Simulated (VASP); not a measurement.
# WO (F-43m) in VASP: further runs, part 2 of 2

VASP 6.6.1. Earlier steps stand in the parts before.

## (3) Single point, PBE+U, collinear spin

This run uses another cell than the first one, of 14.05 Å³/atom.

The input, INCAR:

```
ALGO     = Normal         # electronic algorithm
EDIFF    = 1E-7           # SCF threshold, eV
ENCUT    = 520            # plane-wave cutoff, eV
GGA      = PE             # functional
ISIF     = 2              # what is computed and relaxed
ISMEAR   = 0              # smearing method
ISPIN    = 2              # spin polarisation
LASPH    = T              # aspherical terms in the spheres
LCHARG   = F              # write CHGCAR
LDAU     = T              # DFT+U
LDAUJ    = 0 0          
LDAUL    = 2 -1           # shell
LDAUPRINT= 1            
LDAUTYPE = 2            
LDAUU    = 6.2 0          # U, eV
LMAXMIX  = 4              # l up to which the mixer works
LORBIT   = 11             # projections on sites
LREAL    = F              # projectors in reciprocal space
LWAVE    = F              # write WAVECAR
MAGMOM   = 1 -1 0 0       # initial moments
NBANDS   = 32             # bands
NELM     = 150            # most SCF steps
PREC     = Accurate       # precision mode
SIGMA    = 0.02           # smearing width, eV
```

The input, KPOINTS:

```
k-points
0
Gamma
  10 10 5
```

The input, POSCAR:

```
WO
1.0
    0.0000000000      2.4128820753      2.4128820753
    2.4128820753      0.0000000000      2.4128820753
    4.8257641507      4.8257641507      0.0000000000
W O
2 2
Direct
    0.0000000000      1.0000000000      1.0000000000
    0.0000000000      1.0000000000      0.5000000000
    0.2500000000      0.2500000000      0.1250000000
    0.2500000000      0.2500000000      0.6250000000
```

Potentials or basis: VASP PAW PBE potentials, release 64 (W_sv, O).

Run with:

```console
cat potpaw_PBE.64/W_sv/POTCAR potpaw_PBE.64/O/POTCAR > POTCAR
mpirun -np 1 vasp_std > vasp.out
```

OUTCAR:

```text
EDIFF = 1E-7
   ENCUT = 520
   GGA = PE
   ISIF = 2
   ISMEAR = 0
   ISPIN = 2
   LASPH = T
   LORBIT = 11
   LREAL = F
   NELM = 150
   PREC = Accurate

 ion  position               nearest neighbor table
   1  0.000  0.000  0.000-   3 2.09   3 2.09   3 2.09   4 2.09   2 3.41   2 3.41   2 3.41   2 3.41
                             2 3.41   2 3.41
   2  0.000  0.000  0.500-   4 2.09   4 2.09   4 2.09   3 2.09   1 3.41   1 3.41   1 3.41   1 3.41
                             1 3.41   1 3.41
   3  0.250  0.250  0.125-   1 2.09   1 2.09   1 2.09   2 2.09
[... 2031 lines left out ...]
      direct lattice vectors                 reciprocal lattice vectors
     0.000000000  2.412882075  2.412882075    -0.207221068  0.207221068  0.207221068
     2.412882075  0.000000000  2.412882075     0.207221068 -0.207221068  0.207221068
     4.825764151  4.825764151  0.000000000     0.103610534  0.103610534 -0.103610534

 POSITION                                       TOTAL-FORCE (eV/Angst)
 -----------------------------------------------------------------------------------
      0.00000      0.00000      0.00000         0.263349      0.263349     -0.263349
      2.41288      2.41288      0.00000         0.263349      0.263349     -0.263349
      1.20644      1.20644      1.20644        -0.263349     -0.263349      0.263349
      3.61932      3.61932      1.20644        -0.263349     -0.263349      0.263349
 -----------------------------------------------------------------------------------
    total drift:                               -0.000037     -0.000037      0.000026

  FREE ENERGIE OF THE ION-ELECTRON SYSTEM (eV)
  ---------------------------------------------------
  free  energy   TOTEN  =       -25.9946513607 eV

  energy  without entropy=      -25.9946513607  energy(sigma->0) =      -25.99465136

 total charge

# of ion       s       p       d       tot
------------------------------------------
    1        2.288   6.252   3.086  11.626
    2        2.288   6.252   3.086  11.626
    3        1.569   3.537   0.000   5.106
    4        1.569   3.537   0.000   5.106
--------------------------------------------------
tot          7.714  19.577   6.172  33.463

 magnetization (x)

# of ion       s       p       d       tot
------------------------------------------
    1        0.032   0.027   1.815   1.874
    2       -0.032  -0.027  -1.815  -1.874
    3        0.001   0.019   0.000   0.019
    4       -0.001  -0.019   0.000  -0.019
--------------------------------------------------
tot          0.000   0.000   0.000   0.000
```

OSZICAR:

```text
N       E                     dE             d eps       ncg     rms          rms(c)
DAV:   1     0.440681472181E+03    0.44068E+03   -0.21421E+04  7480   0.137E+03
DAV:   2    -0.247599761631E+01   -0.44316E+03   -0.42509E+03  8248   0.431E+02
DAV:   3    -0.290752560024E+02   -0.26599E+02   -0.26103E+02  8608   0.104E+02
DAV:   4    -0.293823037540E+02   -0.30705E+00   -0.30687E+00  7952   0.123E+01
[... 10 lines left out ...]
DAV:  15    -0.259946482714E+02   -0.29063E-04   -0.41936E-05  8400   0.272E-02    0.906E-03
DAV:  16    -0.259946498769E+02   -0.16056E-05   -0.44998E-06  8728   0.899E-03    0.410E-03
DAV:  17    -0.259946511117E+02   -0.12347E-05   -0.11464E-06  7832   0.488E-03    0.154E-03
DAV:  18    -0.259946513235E+02   -0.21184E-06   -0.32983E-07  7256   0.282E-03    0.608E-04
DAV:  19    -0.259946513607E+02   -0.37243E-07   -0.47751E-08  4104   0.107E-03
   1 F= -.25994651E+02 E0= -.25994651E+02  d E =-.135433E-77  mag=    -0.0000
```

stdout:

```text
POSCAR found type information on POSCAR W O
 POSCAR found :  2 types and       4 ions
 scaLAPACK will be used
 LDA part: xc-table for (Slater+PW92), standard interpolation
 -----------------------------------------------------------------------------
|                                                                             |
|           W    W    AA    RRRRR   N    N  II  N    N   GGGG   !!!           |
|           W    W   A  A   R    R  NN   N  II  NN   N  G    G  !!!           |
|           W    W  A    A  R    R  N N  N  II  N N  N  G       !!!           |
|           W WW W  AAAAAA  RRRRR   N  N N  II  N  N N  G  GGG   !            |
|           WW  WW  A    A  R   R   N   NN  II  N   NN  G    G                |
|           W    W  A    A  R    R  N    N  II  N    N   GGGG   !!!           |
|                                                                             |
|     Your reciprocal lattice and k-lattice belong to different lattice       |
|     classes:                                                                |
|                                                                             |
|        The reciprocal lattice is rhombohedral (trigonal),                   |
|        whereas your k-lattice is body-centered cubic.                       |
|                                                                             |
|     Results are often still useful ...                                      |
|                                                                             |
 -----------------------------------------------------------------------------

 POSCAR, INCAR and KPOINTS ok, starting setup
 FFT: planning ... GRIDC
 FFT: planning ... GRID_SOFT
 FFT: planning ... GRID
 WAVECAR not read
 entering main loop
```

Run time: 2.6 min. Hardware: 1 thread of Intel Xeon 6975P-C (Granite Rapids), shared host; peak memory 0.32 GiB.

What came out:

```yaml
Free_energy: -25.9947 eV
Pressure: 6.8 GPa
Band_gap_on_the_k_mesh: 0.95 eV
Net_moment: 0.00 μB per cell
Site_moments: W +1.87, -1.87; O +0.02, -0.02 μB
Valence_electrons_inside_the_program's_atomic_spheres: W 11.63; O 5.11
```

Levels at points of the mesh, in eV from the valence-band top:
Spin up:
```
           k point  band 16  band 17  band 18  band 19  band 20  band 21  band 22  band 23  band 24  band 25
(0.00, 0.00, 0.00)    -7.13    -3.05    -2.90    -2.90    -0.32     2.76     2.76     2.85     3.04     3.04
(0.50, 0.00, 0.00)    -6.28    -2.40    -2.39    -2.11    -0.30     2.19     2.30     2.53     2.81     3.47
```
Spin down:
```csv
k point,band 16,band 17,band 18,band 19,band 20,band 21,band 22,band 23,band 24,band 25
"(0.00, 0.00, 0.00)",-7.13,-3.05,-2.90,-2.90,-0.32,2.76,2.76,2.85,3.04,3.04
"(0.50, 0.00, 0.00)",-6.28,-2.40,-2.39,-2.11,-0.30,2.19,2.30,2.53,2.81,3.47
```

Eigenvalues of the final occupation matrices:
```
    site  spin  trace               eigenvalues
site 1 d     1   2.48  0.28 0.28 0.30 0.81 0.81
site 1 d     2   0.65  0.04 0.04 0.19 0.19 0.19
site 2 d     1   0.65  0.04 0.04 0.19 0.19 0.19
site 2 d     2   2.48  0.28 0.28 0.30 0.81 0.81
```

Caveat: the cell stands under pressure; spin-orbit coupling is left out, which moves the levels of the heavy elements. A k mesh can miss the band edges.

## (4) Single point, PBE+U, collinear spin

This run uses another cell than the first one, of 14.05 Å³/atom.

The input, INCAR:

```
SYSTEM = WO
ALGO = Normal
EDIFF = 1E-7
ENCUT = 520
GGA = PE
ISIF = 2
ISMEAR = 0
ISPIN = 2
LASPH = .True.
LCHARG = .True.
LDAU = .True.
LDAUJ = 0 0
LDAUL = 2 -1
LDAUPRINT = 1
LDAUTYPE = 2
LDAUU = 6.2 0
LELF = .True.
LMAXMIX = 4
LORBIT = 11
LREAL = .False.
LVHAR = .True.
LWAVE = .False.
MAGMOM = 1 -1 0 0
NBANDS = 32
NELM = 150
PREC = Accurate
SIGMA = 0.02
```

The input, KPOINTS:

```
k-points
0
Gamma
  10 10 5
  0 0 0
```

The input, POSCAR:

```
WO
1.0
    0.0000000000      2.4128820753      2.4128820753
    4.8257641507      2.4128820753      2.4128820753
    4.8257641507      4.8257641507      0.0000000000
W O
2 2
Direct
    0.0000000000      1.0000000000      1.0000000000
    0.0000000000      1.0000000000      0.5000000000
    0.2500000000      0.2500000000      0.0000000000
    0.2500000000      0.2500000000      0.5000000000
```

Run with:

```console
cat potpaw_PBE.64/W_sv/POTCAR potpaw_PBE.64/O/POTCAR > POTCAR
mpirun -np 1 vasp_std > vasp.out
```

It took 4.7 min on 1 thread of Intel Xeon 6975P-C (Granite Rapids), shared host; peak memory 0.39 GiB.

Results (log left out):

```yaml
Free_energy: -26.0096 eV
Pressure: 6.8 GPa
Band_gap_on_the_k_mesh: 0.31 eV
Net_moment: 0.00 μB per cell
Site_moments: W +1.88, -1.88; O +0.00 μB
Valence_electrons_inside_the_program's_atomic_spheres: W 11.62; O 5.11
```

Stress tensor (GPa, compression positive):
```
5.28 0.00 0.00
0.00 7.61 0.00
0.00 0.00 7.61
```

Levels at points of the mesh, in eV from the valence-band top:
Spin up:
```
           k point  band 16  band 17  band 18  band 19  band 20  band 21  band 22  band 23  band 24  band 25
(0.00, 0.00, 0.00)    -6.28    -3.08    -2.85    -2.69    -2.09     2.11     2.54     2.54     3.69     4.05
(0.50, 0.00, 0.00)    -6.92    -2.53    -2.50    -0.51    -0.16     2.43     2.62     2.81     2.97     2.99
(0.50, 0.50, 0.00)    -6.26    -2.26    -2.25    -2.14    -2.14     2.07     2.24     2.85     2.85     3.48
```
Spin down:
| k point | band 16 | band 17 | band 18 | band 19 | band 20 | band 21 | band 22 | band 23 | band 24 | band 25 |
| --- | --- | --- | --- | --- | --- | --- | --- | --- | --- | --- |
| (0.00, 0.00, 0.00) | -6.28 | -3.08 | -2.85 | -2.69 | -2.09 | 2.11 | 2.54 | 2.54 | 3.69 | 4.05 |
| (0.50, 0.00, 0.00) | -6.92 | -2.53 | -2.50 | -0.51 | -0.16 | 2.43 | 2.62 | 2.81 | 2.97 | 2.99 |
| (0.50, 0.50, 0.00) | -6.26 | -2.26 | -2.25 | -2.14 | -2.14 | 2.07 | 2.24 | 2.85 | 2.85 | 3.48 |

Eigenvalues of the final occupation matrices:
| site | spin | trace | eigenvalues |
| --- | --- | --- | --- |
| site 1 d | 1 | 2.48 | 0.28 0.29 0.29 0.81 0.81 |
| site 1 d | 2 | 0.65 | 0.04 0.04 0.18 0.18 0.20 |
| site 2 d | 1 | 0.65 | 0.04 0.04 0.18 0.18 0.20 |
| site 2 d | 2 | 2.48 | 0.28 0.29 0.29 0.81 0.81 |

Caveat: the cell stands under pressure; spin-orbit coupling is left out, which moves the levels of the heavy elements.

## (5) Summary

```tsv
cell	gap on the mesh (eV)	pressure (GPa)	moment (μB)
a = 3.245, b = 3.245, c = 6.490 Å, angles 60.0°, 4 atoms, atomic positions A	0.74	51.0	0.00
a = 3.412, b = 3.412, c = 6.825 Å, angles 60.0°, 4 atoms, atomic positions A	0.95	6.8	0.00
a = 3.412, b = 5.910, c = 6.825 Å, angles 30.0, 60.0, 54.7°, 4 atoms, atomic positions B	0.31	6.8	0.00
```

Alike in all rows: task single point; level PBE+U; potentials or basis VASP PAW PBE potentials, release 64 (W_sv, O); spin collinear; W d U = 6.2 eV; k mesh 10 × 10 × 5; cutoff (eV) 520; smearing gaussian 0.02 eV.

Caveats: the cell stands under pressure; spin-orbit coupling is left out, which moves the levels of the heavy elements.

Total energies depend on the potentials used, so only differences within one code and one set of settings carry meaning.
